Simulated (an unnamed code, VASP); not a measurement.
**One calculation of Rb, two programs**

INCAR

```
PREC = Accurate
ENCUT = 520
EDIFF = 1E-7
ISMEAR = 0
SIGMA = 0.15
LREAL = F
LASPH = T
NELM = 60
ALGO = Fast
ISIF = 2
LWAVE = F
LCHARG = T
GGA = PS
LELF = T
LVHAR = T
NBANDS = 10
```

Contents of KPOINTS:

```
Automatic mesh
0
Gamma
  14 14 14
```

The input POSCAR:

```
Rb
1.0
   -2.4512667841      2.4512667841      3.6769001761
    2.4512667841     -2.4512667841      3.6769001761
    2.4512667841      2.4512667841     -3.6769001761
Rb
1
Direct
    0.0000000000      0.0000000000      0.0000000000
```

Input for the unnamed code:

```yaml
crystal:
  lattice:
    - [-2.4512667841, 2.4512667841, 3.6769001761]
    - [2.4512667841, -2.4512667841, 3.6769001761]
    - [2.4512667841, 2.4512667841, -3.6769001761]
  atoms:
    - { symbol: Rb, position: [0.0, 0.0, 0.0] }
basis:
  ecutwfc: 420
kpoints:
  mp_grid: { grid: [14, 14, 14] }
hamiltonian:
  xc: pbesol
scf:
  occupations: { method: gaussian, width: 0.15 }
output:
  forces: true
  stress: true
  eigenvalues: true
```

Alike in both runs: task single point; functional PBEsol; k mesh 14 × 14 × 14; occupations gaussian, width 0.15 eV; no spin polarisation.

```csv
,VASP,unnamed code
version,VASP 6.6.1,unnamed code
potentials or method,"VASP PAW PBE potentials, release 64 (Rb_sv)","scalar-relativistic, plane waves, PAW"
plane-wave cutoff (eV),520,420
valence electrons in the cell,9,9
```

|  | VASP | unnamed code | unnamed code less VASP |
| --- | --- | --- | --- |
| gap on the k mesh at the Fermi level (eV) | none | none | - |
| pressure (GPa) | -0.1 | -0.1 | 0.00 |

VASP's potentials were made for PBE, not for PBEsol. A gap of «none» marks a metal or a gap that the smearing closes.

Time and hardware:

|  | unnamed code | VASP |
| --- | --- | --- |
| wall time | 12 s | not given |
| run on | 1 thread | 1 core |
| processor | Arm Neoverse V1 | Intel Xeon 6975P-C (Granite Rapids) |
| launch command | `dft run input.yaml --threads 1 --pin off --max-ram 2560MiB --backend cpu --events-out ev --progress --plain --runs-dir out` | `mpirun -np 1 vasp_std > vasp.out` |

Each run was timed once on a host shared with other jobs, which can slow it. A time includes anything else that the run computed. The unnamed code was a development build.
